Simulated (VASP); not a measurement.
# Rh (P6_3/mmc) in VASP: single point with LDA

Aim: the single point of Rh with LDA.

Everything below comes from runs of VASP 6.6.1. Logs are shortened: lines on timing, memory, paths and dates and some standing lists are left out, and cuts for length are marked.

## (1) The cell of the first run

The structure is hexagonal, space group P6_3/mmc (No. 194). The conventional cell has a = 2.677 Å, b = 2.677 Å, c = 4.279 Å, α = 90.00°, β = 90.00°, γ = 120.00°. Within 3.5 Å of Rh (site symmetry -6m2) lie 12 Rh at 2.64 to 2.68 Å.

This isn't the form of Rh at room conditions, which is fcc.

## (2) Single point, LDA

File INCAR:

```
PREC = Accurate
ENCUT = 620
EDIFF = 1E-6
ISMEAR = 0
SIGMA = 0.05
LREAL = False
LASPH = True
NELM = 120
ALGO = Normal
ISIF = 2
LWAVE = False
LCHARG = False
NBANDS = 24
GGA_COMPAT = False
```

File KPOINTS:

```
Automatic mesh
0
Gamma
  8 8 4
```

File POSCAR:

```
Rh
1.0
    2.6765190479      0.0000000000      0.0000000000
   -1.3382595240      2.3179334892      0.0000000000
    0.0000000000      0.0000000000      4.2794770173
Rh
2
Direct
    0.3333333333      0.6666666667      0.2500000000
    0.6666666667      0.3333333333      0.7500000000
```

Potentials or basis: VASP PAW LDA potentials, release 64 (Rh_sv_GW).

Command:

```console
> cat potpaw_LDA.64/Rh_sv_GW/POTCAR > POTCAR
> mpirun -np 1 vasp_std > vasp.out
```

OUTCAR:

```text
PREC = Accurate
   ENCUT = 620
   EDIFF = 1E-6
   ISMEAR = 0
   LREAL = False
   LASPH = True
   NELM = 120
   ISIF = 2

 ion  position               nearest neighbor table
   1  0.333  0.667  0.250-   2 2.64   2 2.64   2 2.64   2 2.64   2 2.64   2 2.64
   2  0.667  0.333  0.750-   1 2.64   1 2.64   1 2.64   1 2.64   1 2.64   1 2.64

  LATTYP: Found a hexagonal cell.
 ALAT       =     2.6765190479
 C/A-ratio  =     1.5988965297

  Lattice vectors:

 A1 = (   2.6765190479,   0.0000000000,   0.0000000000)
 A2 = (  -1.3382595240,   2.3179334892,   0.0000000000)
 A3 = (   0.0000000000,   0.0000000000,   4.2794770173)

Analysis of symmetry for initial positions (statically):
=====================================================================
 Subroutine PRICEL returns:
 Original cell was already a primitive cell.

 Routine SETGRP: Setting up the symmetry group for a
 hexagonal supercell.

 Subroutine GETGRP returns: Found 24 space group operations
 (whereof 12 operations were pure point group operations)
 out of a pool of 24 trial point group operations.

The static configuration has the point symmetry D_3d.
 The point group associated with its full space group is D_6h.

Analysis of symmetry for dynamics (positions and initial velocities):
=====================================================================
 Subroutine PRICEL returns:
 Original cell was already a primitive cell.

 Routine SETGRP: Setting up the symmetry group for a
 hexagonal supercell.

 Subroutine GETGRP returns: Found 24 space group operations
 (whereof 12 operations were pure point group operations)
 out of a pool of 24 trial point group operations.

The dynamic configuration has the point symmetry D_3d.
 The point group associated with its full space group is D_6h.

 Subroutine INISYM returns: Found 24 space group operations
 (whereof 12 operations are pure point group operations),
 and found     1 'primitive' translations

----------------------------------------------------------------------------------------

                                     Primitive cell

  volume of cell :      26.5498

  direct lattice vectors                    reciprocal lattice vectors
     2.676519048  0.000000000  0.000000000     0.373619609  0.215709382  0.000000000
    -1.338259524  2.317933489  0.000000000     0.000000000  0.431418764  0.000000000
     0.000000000  0.000000000  4.279477017     0.000000000  0.000000000  0.233673413

  length of vectors
[... 67 lines left out ...]
   dimension x,y,z NGX =    24 NGY =   24 NGZ =   36
   dimension x,y,z NGXF=    48 NGYF=   48 NGZF=   72
   ions per type =               2
   NGX,Y,Z   is equivalent  to a cutoff of  14.91, 14.91, 13.99 a.u.
   NGXF,Y,Z  is equivalent  to a cutoff of  29.81, 29.81, 27.97 a.u.
 SYSTEM =  unknown system
   PREC   = accura    normal or accurate (medium, high low for compatibility)
   ISTART =      0    job   : 0-new  1-cont  2-samecut
   ICHARG =      2    charge: 1-file 2-atom 10-const
   ISPIN  =      1    spin polarized calculation?
   LNONCOLLINEAR =      F non collinear calculations
   LSORBIT =      F    spin-orbit coupling
   LASPH  =      T    aspherical Exc in radial PAW
   ENCUT  =  620.0 eV  45.57 Ry    6.75 a.u.   5.43  5.43  8.69*2*pi/ulx,y,z
   NELM   =    120;   NELMIN=  2; NELMDL= -5     # of ELM steps
   EDIFF  = 0.1E-05   stopping-criterion for ELM
   LREAL  =      F    real-space projection
[... 7 lines left out ...]
   TEBEG  =    0.0;   TEEND  =   0.0 temperature during run
   PSTRESS=    0.0 pullay stress
   NELECT =      34.0000    total number of electrons
   NUPDOWN=      -1.0000    fix difference up-down
   EMIN   =  10.00;   EMAX   =-10.00  energy-range for DOS
   EFERMI =   0.00;   METHOD = LEGACY
   ISMEAR =     0;   SIGMA  =   0.05  broadening in eV -4-tet -1-fermi 0-gaus
   EFERMI_NEDOS =   21; number of points for ismear=-14 and -15
   IALGO  =     38    algorithm
   IMIX   =      4    mixing-type and parameters
     AMIX     =   0.40;   BMIX     =  1.00
     AMIX_MAG =   1.60;   BMIX_MAG =  1.00
  volume/ion in A,a.u.               =      13.27        89.58
  Fermi-wavevector in a.u.,A,eV,Ry     =   1.777790  3.359536 43.001722  3.160537
  Thomas-Fermi vector in A             =   2.843113
   LORBIT       =      0    0 simple, 1 ext, 2 COOP (PROOUT), +10 PAW based schemes
   GGA     = CA    functional components
   LHFCALC =     F    Hartree Fock is set to
   AEXX    =    0.0000 exact exchange contribution
   IVDW    =     0    specifies the selected vdW correction
   LEPSILON=     F    determine dielectric tensor
   LRPA    =     F    only Hartree local field effects (RPA)
 non-spin polarized calculation
 Gauss-broadening in eV      SIGMA  =   0.05
  energy-cutoff  :      620.00
  volume of cell :       26.55
 maximum number of plane-waves:       954
 NGX is ok and might be reduce to    24

 number of electron      34.0000003 magnetization

 Free energy of the ion-electron system (eV)
  ---------------------------------------------------
  ext. energy  EPLUGINS =         0.00000000
  ---------------------------------------------------
  free energy    TOTEN  =       -15.55716050 eV

  energy without entropy =      -15.55137703  energy(sigma->0) =      -15.55426877

 E-fermi :  11.3005     XC(G=0): -14.6477

 val. band max:       11.2841023937   @ k =   0.3750   0.1250   0.0000
 cond. band min:      11.3200259081   @ k =   0.3750   0.1250   0.2500
 fundamental gap:      0.0359235144
 Fermi energy:        11.3004533967

 k-point     1 :       0.0000    0.0000    0.0000
  band No.  band energies     occupation
      1     -67.3344      2.00000
      2     -67.1867      2.00000
      3     -35.8755      2.00000
      4     -35.1059      2.00000
      5     -35.1059      2.00000
      6     -34.9890      2.00000
[... 637 lines left out ...]
     23      27.8981      0.00000
     24      27.8981      0.00000

 [... further k-points ...]
[... 5 lines left out ...]
  --------------------------------------------------------------------------------------
  -------------------------------------------------------------------------------------
  Total        0.0789879      0.0789879      0.0845614     -0.0000000      0.0000000      0.0000000
  in kB        4.7666071      4.7666071      5.1029449     -0.0000000      0.0000000      0.0000000
  external PRESSURE =       4.8787197 kB  Pullay stress =       0.0000000 kB

 VOLUME and BASIS-vectors are now :
 -----------------------------------------------------------------------------
  energy-cutoff  :      620.00
  volume of cell :       26.55
      direct lattice vectors                 reciprocal lattice vectors
     2.676519048  0.000000000  0.000000000     0.373619609  0.215709382  0.000000000
    -1.338259524  2.317933489  0.000000000     0.000000000  0.431418764  0.000000000
     0.000000000  0.000000000  4.279477017     0.000000000  0.000000000  0.233673413

 POSITION                                       TOTAL-FORCE (eV/Angst)
 -----------------------------------------------------------------------------------
     -0.00000      1.54529      1.06987         0.000000     -0.000000      0.000000
      1.33826      0.77264      3.20961        -0.000000      0.000000      0.000000
 -----------------------------------------------------------------------------------
    total drift:                               -0.000000      0.000000     -0.000000

  FREE ENERGIE OF THE ION-ELECTRON SYSTEM (eV)
  ---------------------------------------------------
  free  energy   TOTEN  =       -15.5571605014 eV

  energy  without entropy=      -15.5513770335  energy(sigma->0) =      -15.55426877
```

OSZICAR:

```text
N       E                     dE             d eps       ncg     rms          rms(c)
DAV:   1     0.769560488834E+03    0.76956E+03   -0.22777E+04  1472   0.203E+03
DAV:   2     0.403138881715E+02   -0.72925E+03   -0.68743E+03  1440   0.947E+02
DAV:   3    -0.166965856605E+02   -0.57010E+02   -0.54367E+02  2376   0.259E+02
DAV:   4    -0.179339179471E+02   -0.12373E+01   -0.12343E+01  2176   0.473E+01
DAV:   5    -0.179603558916E+02   -0.26438E-01   -0.26435E-01  2464   0.622E+00    0.890E+01
DAV:   6    -0.156567231950E+02    0.23036E+01   -0.58753E+00  2128   0.403E+01    0.368E+01
DAV:   7    -0.155678609522E+02    0.88862E-01   -0.25065E-01  2320   0.612E+00    0.109E+01
DAV:   8    -0.155576688909E+02    0.10192E-01   -0.45985E-02  1896   0.470E+00    0.361E-01
DAV:   9    -0.155571894429E+02    0.47945E-03   -0.25351E-03  2216   0.113E+00    0.157E-01
DAV:  10    -0.155571614653E+02    0.27978E-04   -0.11241E-04  2368   0.107E-01    0.965E-02
DAV:  11    -0.155571605773E+02    0.88804E-06   -0.11260E-05  2128   0.468E-02    0.194E-02
DAV:  12    -0.155571605014E+02    0.75902E-07   -0.34686E-07  1176   0.114E-02
   1 F= -.15557161E+02 E0= -.15554269E+02  d E =-.578347E-02
```

Run time: 24 s. Hardware: 1 thread of AMD EPYC 7R13 (Zen 3), shared host; peak memory 0.12 GiB.

Results:

```yaml
Free_energy: -15.5572 eV
Pressure: 0.5 GPa
Band_gap_on_the_k_mesh: zero (bands 17 and 18 overlap by 2.30 eV)
```

Caveat: the k points lie up to 0.37 Å⁻¹ apart, too coarse for converged energies and pressures of a metal.

The gap in the log of VASP goes by the Fermi energy; the results here count the filled bands.